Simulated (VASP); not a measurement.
A run of VASP 6.6.1 is set up as follows.

The input INCAR:

```
SYSTEM = Tl2S3
PREC     = Accurate       ! precision mode
ENCUT    = 520            ! plane-wave cutoff, eV
EDIFF    = 1E-6           ! SCF threshold, eV
ISMEAR   = 0              ! smearing method
SIGMA    = 0.1            ! smearing width, eV
LREAL    = .False.        ! projectors in reciprocal space
LASPH    = .True.         ! aspherical terms in the spheres
NELM     = 60             ! most SCF steps
ALGO     = Normal         ! electronic algorithm
ISIF     = 2              ! what is computed and relaxed
LWAVE    = .False.        ! write WAVECAR
LCHARG   = .False.        ! write CHGCAR
GGA      = PE             ! functional
NBANDS   = 30             ! bands
```

KPOINTS

```
Automatic mesh
0
Gamma
  4 4 2
  0 0 0
```

Contents of POSCAR:

```
Tl2S3
1.0
    5.4741995370      0.0000000000      0.0000000000
    0.0000000000      5.4741995370      0.0000000000
    0.0000000000      0.0000000000      4.8708428585
Tl S
2 3
Direct
    0.0000000000      0.5000000000      0.0000000000
    0.5000000000      0.0000000000      0.0000000000
    0.0000000000      0.0000000000      0.3022495111
    0.0000000000      0.0000000000      0.6977504889
    0.5000000000      0.5000000000      0.5000000000
```

Potentials or basis: VASP PAW PBE potentials, release 64 (Tl_d, S).

The run is started by

```sh
$ cat potpaw_PBE.64/Tl_d/POTCAR potpaw_PBE.64/S/POTCAR > POTCAR
$ mpirun -np 1 vasp_std > vasp.out
```

Predict the pressure.

-0.2 GPa.

What does it give for the band gap on the k mesh?

Zero (bands 22 and 23 overlap by 1.22 eV).

Forces in eV/Å, atoms in the order of the input:
```
Tl   0.000  0.000  0.000
Tl   0.000  0.000  0.000
S    0.000  0.000  0.225
S    0.000  0.000 -0.225
S    0.000  0.000  0.000
```

Caveat: the k points lie up to 0.64 Å⁻¹ apart, too coarse for converged energies and pressures of a metal; spin-orbit coupling is left out, which moves the levels of the heavy elements.

Timing: the PBE single point behind this (5 atoms in its input) needed 25 s on one MPI rank of Intel Xeon 6975P-C (Granite Rapids). The host was shared, so the time is rough.
